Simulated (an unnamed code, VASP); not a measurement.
# SnTeO4 in VASP and in the unnamed code

```
Sn Te O
1.0
    -2.54302    2.54302    2.86876
     2.54302   -2.54302    2.86876
     2.54302    2.54302   -2.86876
Sn Te O
1 1 4
Cartesian
  0.0000 0.0000 0.0000
  0.0000 0.0000 2.8688
  1.0333 3.5763 1.4344
  -1.0333 1.5097 1.4344
  3.5763 -1.0333 1.4344
  1.5097 1.0333 1.4344
```

Change from the starting cell: species swapped into the Zr4FeCo type (I422, No. 97).

Alike in both runs: task relaxation of cell and atoms; functional PBE; k mesh 6 × 6 × 6; occupations gaussian, width 0.1 eV; no spin polarisation.

|  | VASP | unnamed code |
| --- | --- | --- |
| version | VASP 6.6.1 | unnamed code |
| potentials or method | VASP PAW PBE potentials, release 64 (Sn_d, Te, O) | scalar-relativistic, plane waves, PAW |
| plane-wave cutoff (eV) | 600 | 420 |
| valence electrons in the cell | 44 | 54 |

```tsv
	VASP	unnamed code	unnamed code less VASP
gap on the k mesh at the Fermi level, each at its own relaxed structure (eV)	none	none	-
relaxed volume (Å³/atom)	12.30	12.37	+0.066
relaxed length of the cell vector where the two differ most in proportion (Å)	4.592	4.600	+0.0080
```

A gap of «none» marks a metal or a gap that the smearing closes. VASP's potentials hold 44 valence electrons a cell and the unnamed code's 54, so a difference there can come from the potentials and not from the codes.

Neither program's run includes spin-orbit coupling.

Time and hardware:

|  | VASP | unnamed code |
| --- | --- | --- |
| wall time | not given | 7.5 s |
| run on | 1 core | 1 thread |
| processor | Intel Xeon 6975P-C (Granite Rapids) | Intel Xeon 6975P-C (Granite Rapids) |
| launch command | `mpirun -np 1 vasp_std > vasp.out` | `dft run input.yaml --threads 1 --pin off --max-ram 2560MiB --backend cpu --events-out ev --progress --plain --runs-dir out` |

Each time is that of a single run on a host shared with other jobs, which can slow it. The unnamed code's time covers its whole relaxation, of 2 steps. The unnamed code was a development build.
